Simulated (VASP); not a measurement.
# Ni (Fm-3m) in VASP: a series of runs

Runs on Ni. Level: PBE. Tasks: single point.

Everything below comes from runs of VASP 6.6.1. Logs are shortened: lines on timing, memory, paths and dates and some standing lists are left out, and cuts for length are marked.

**1. The cell of the first run**

It takes space group Fm-3m (No. 225, cubic). The conventional cell has a = 3.283 Å, b = 3.283 Å, c = 3.283 Å, α = 90.00°, β = 90.00°, γ = 90.00°. Within 3.1 Å of Ni (site symmetry m-3m) lie 12 Ni at 2.32 Å.

**2. Single point, PBE, collinear spin, ferromagnetic start (8.84 Å³/atom)**

INCAR reads:

```
SYSTEM = Ni
  ALGO = Normal
  EDIFF = 1E-6
  ENCUT = 520
  GGA = PE
  ISIF = 2
  ISMEAR = -1
  ISPIN = 2
  LASPH = .TRUE.
  LCHARG = .FALSE.
  LMAXMIX = 4
  LORBIT = 11
  LREAL = .FALSE.
  LWAVE = .FALSE.
  MAGMOM = 1
  NBANDS = 15
  NELM = 150
  PREC = Accurate
  SIGMA = 0.08
```

KPOINTS reads:

```
k-points
0
G
  20 20 20
  0 0 0
```

POSCAR reads:

```
Ni
1.0
    0.0000000000      1.6414142818      1.6414142818
    1.6414142818      0.0000000000      1.6414142818
    1.6414142818      1.6414142818      0.0000000000
Ni
1
Direct
    0.0000000000      0.0000000000      0.0000000000
```

Potentials or basis: VASP PAW PBE potentials, release 64 (Ni).

Launch:

```sh
> cat potpaw_PBE.64/Ni/POTCAR > POTCAR
> mpirun -np 1 vasp_std > vasp.out
```

OUTCAR:

```text
SYSTEM = Ni
   EDIFF = 1E-6
   ENCUT = 520
   GGA = PE
   ISIF = 2
   ISMEAR = -1
   ISPIN = 2
   LASPH = .TRUE.
   LORBIT = 11
   LREAL = .FALSE.
   NELM = 150
   PREC = Accurate

 ion  position               nearest neighbor table
   1  0.000  0.000  0.000-

  LATTYP: Found a face centered cubic cell.
 ALAT       =     3.2828285636

  Lattice vectors:

 A1 = (   0.0000000000,   1.6414142818,   1.6414142818)
 A2 = (   1.6414142818,   0.0000000000,   1.6414142818)
 A3 = (   1.6414142818,   1.6414142818,   0.0000000000)

Analysis of symmetry for initial positions (statically):
=====================================================================
 Subroutine PRICEL returns:
 Original cell was already a primitive cell.

 Routine SETGRP: Setting up the symmetry group for a
 face centered cubic supercell.

 Subroutine GETGRP returns: Found 48 space group operations
 (whereof 48 operations were pure point group operations)
 out of a pool of 48 trial point group operations.

The static configuration has the point symmetry O_h .

Analysis of symmetry for dynamics (positions and initial velocities):
=====================================================================
 Subroutine PRICEL returns:
 Original cell was already a primitive cell.

 Routine SETGRP: Setting up the symmetry group for a
 face centered cubic supercell.

 Subroutine GETGRP returns: Found 48 space group operations
 (whereof 48 operations were pure point group operations)
 out of a pool of 48 trial point group operations.

The dynamic configuration has the point symmetry O_h .

Analysis of structural, dynamic, and magnetic symmetry:
=====================================================================
 Subroutine PRICEL returns:
 Original cell was already a primitive cell.

 Routine SETGRP: Setting up the symmetry group for a
 face centered cubic supercell.

 Subroutine GETGRP returns: Found 48 space group operations
 (whereof 48 operations were pure point group operations)
 out of a pool of 48 trial point group operations.

The overall configuration has the point symmetry O_h .

 Subroutine INISYM returns: Found 48 space group operations
 (whereof 48 operations are pure point group operations),
 and found     1 'primitive' translations

----------------------------------------------------------------------------------------

                                     Primitive cell

  volume of cell :       8.8447

[... 125 lines left out ...]

 number of electron       9.9999996 magnetization       0.5653584

 Free energy of the ion-electron system (eV)
  ---------------------------------------------------
  ext. energy  EPLUGINS =         0.00000000
  ---------------------------------------------------
  free energy    TOTEN  =        -5.13382088 eV

  energy without entropy =       -5.10377946  energy(sigma->0) =       -5.11880017

 E-fermi :  12.6430     XC(G=0): -14.5246

 val. band max:       12.6414523324   @ k =  -0.2500   0.1000   0.0000
 cond. band min:      12.6462916100   @ k =   0.3500   0.2000   0.0500
 fundamental gap:      0.0048392776
 Fermi energy:        12.6429886124

 spin component 1

 k-point     1 :       0.0000    0.0000    0.0000
  band No.  band energies     occupation
      1       2.1089      1.00000
      2       9.6473      1.00000
      3       9.6473      1.00000
      4       9.6473      1.00000
      5      11.2083      1.00000
      6      11.2083      1.00000
      7      38.0956      0.00000
      8      43.6339      0.00000
      9      43.6339      0.00000
     10      43.6339      0.00000
     11      47.5981      0.00000
     12      47.5981      0.00000
     13      47.5981      0.00000
     14      49.7646      0.00000
[... 403 lines left out ...]
      4       9.9302      1.00000
      5      11.6882      0.99999
      6      12.1479      0.99795
      7      23.6487      0.00000
      8      36.5049      0.00000
      9      39.9305      0.00000
     10      42.6677      0.00000
     11      44.2670      0.00000
     12      46.3193      0.00000
     13      51.4440      0.00000
     14      57.3717      0.00000
     15      59.1706      0.00000

 [... further k-points ...]

 spin component 2

 k-point     1 :       0.0000    0.0000    0.0000
  band No.  band energies     occupation
      1       2.0951      1.00000
      2      10.3202      1.00000
      3      10.3202      1.00000
      4      10.3202      1.00000
      5      11.7480      0.99999
      6      11.7480      0.99999
      7      37.9834      0.00000
      8      43.6111      0.00000
      9      43.6111      0.00000
     10      43.6111      0.00000
     11      47.7166      0.00000
     12      47.7166      0.00000
     13      47.7166      0.00000
     14      49.6824      0.00000
[... 403 lines left out ...]
      4      10.3655      1.00000
      5      12.3536      0.97384
      6      12.7816      0.15032
      7      23.9099      0.00000
      8      36.4582      0.00000
      9      39.9939      0.00000
     10      42.7735      0.00000
     11      44.3204      0.00000
     12      46.3585      0.00000
     13      51.5558      0.00000
     14      58.5438      0.00000
     15      59.2744      0.00000

 [... further k-points ...]

------------------------ aborting loop because EDIFF is reached ----------------------------------------

  FORCE on cell =-STRESS in cart. coord.  units (eV):
  Direction    XX          YY          ZZ          XY          YZ          ZX
  --------------------------------------------------------------------------------------
  -------------------------------------------------------------------------------------
  Total        3.7363006      3.7363006      3.7363006      0.0000000     -0.0000000      0.0000000
  in kB      676.8115673    676.8115673    676.8115673      0.0000000     -0.0000000      0.0000000
  external PRESSURE =     676.8115673 kB  Pullay stress =       0.0000000 kB

 VOLUME and BASIS-vectors are now :
 -----------------------------------------------------------------------------
  energy-cutoff  :      520.00
  volume of cell :        8.84
      direct lattice vectors                 reciprocal lattice vectors
     0.000000000  1.641414282  1.641414282    -0.304615359  0.304615359  0.304615359
     1.641414282  0.000000000  1.641414282     0.304615359 -0.304615359  0.304615359
     1.641414282  1.641414282  0.000000000     0.304615359  0.304615359 -0.304615359

 POSITION                                       TOTAL-FORCE (eV/Angst)
 -----------------------------------------------------------------------------------
      0.00000      0.00000      0.00000        -0.000000      0.000000      0.000000
 -----------------------------------------------------------------------------------
    total drift:                                0.000000     -0.000000     -0.000000

  FREE ENERGIE OF THE ION-ELECTRON SYSTEM (eV)
  ---------------------------------------------------
  free  energy   TOTEN  =        -5.1338208774 eV

  energy  without entropy=       -5.1037794566  energy(sigma->0) =       -5.11880017

 total charge

# of ion       s       p       d       tot
------------------------------------------
    1        0.600   0.715   8.452   9.767

 magnetization (x)

# of ion       s       p       d       tot
------------------------------------------
    1       -0.006  -0.025   0.591   0.559
```

OSZICAR:

```text
N       E                     dE             d eps       ncg     rms          rms(c)
DAV:   1     0.331066066940E+02    0.33107E+02   -0.41448E+03 16616   0.906E+02
DAV:   2    -0.481500344839E+01   -0.37922E+02   -0.35224E+02 17341   0.168E+02
DAV:   3    -0.608591936454E+01   -0.12709E+01   -0.12595E+01 18742   0.301E+01
DAV:   4    -0.609109183894E+01   -0.51725E-02   -0.51719E-02 19461   0.186E+00
DAV:   5    -0.609111902063E+01   -0.27182E-04   -0.27181E-04 19251   0.124E-01    0.128E+01
DAV:   6    -0.530056857300E+01    0.79055E+00   -0.87026E+00 21064   0.346E+01    0.492E+00
DAV:   7    -0.515901443793E+01    0.14155E+00   -0.94779E-01 18397   0.106E+01    0.288E+00
DAV:   8    -0.513496964094E+01    0.24045E-01   -0.24622E-02 23616   0.112E+00    0.802E-01
DAV:   9    -0.513401833861E+01    0.95130E-03   -0.68495E-04 22965   0.162E-01    0.233E-01
DAV:  10    -0.513382250624E+01    0.19583E-03   -0.12650E-04 24052   0.559E-02    0.461E-02
DAV:  11    -0.513382082657E+01    0.16797E-05   -0.32105E-05 21839   0.426E-02    0.264E-02
DAV:  12    -0.513382087738E+01   -0.50812E-07   -0.75337E-07 14633   0.851E-03
   1 F= -.51338209E+01 E0= -.51188002E+01  d E =-.300414E-01  mag=     0.5659
```

stdout:

```text
POSCAR found type information on POSCAR Ni
 POSCAR found :  1 types and       1 ions
 scaLAPACK will be used
 LDA part: xc-table for (Slater+PW92), standard interpolation
 POSCAR, INCAR and KPOINTS ok, starting setup
 FFT: planning ... GRIDC
 FFT: planning ... GRID_SOFT
 FFT: planning ... GRID
 WAVECAR not read
 entering main loop
```

It took 46 s on 1 thread of Intel Xeon Platinum 8488C (Sapphire Rapids), shared host; peak memory 0.16 GiB.

Results:

```yaml
Free_energy: -5.1338 eV
Pressure: 67.7 GPa
Net_moment: 0.57 μB per cell
Site_moments: Ni +0.56 μB
Valence_electrons_inside_the_program's_atomic_spheres: Ni 9.77
```

Levels at points of the mesh, in eV from the Fermi level:
Spin up:
| k point | band 2 | band 3 | band 4 | band 5 | band 6 | band 7 | band 8 | band 9 |
| --- | --- | --- | --- | --- | --- | --- | --- | --- |
| (0.00, 0.00, 0.00) | -3.00 | -3.00 | -3.00 | -1.43 | -1.43 | 25.45 | 30.99 | 30.99 |
| (0.50, 0.00, 0.00) | -3.02 | -3.02 | -0.67 | -0.50 | -0.50 | 7.36 | 23.84 | 28.51 |
| (0.50, 0.50, 0.00) | -5.42 | -0.46 | -0.29 | -0.29 | 2.63 | 11.25 | 16.89 | 16.89 |
Spin down:
```
           k point  band 3  band 4  band 5  band 6  band 7  band 8
(0.00, 0.00, 0.00)   -2.32   -2.32   -0.89   -0.89   25.34   30.97
(0.50, 0.00, 0.00)   -2.46   -0.70    0.19    0.19    7.76   23.74
(0.50, 0.50, 0.00)    0.10    0.49    0.49    2.62   11.50   16.92
```

Caveat: the cell stands under pressure.

(Continued in part 2 of 2.)
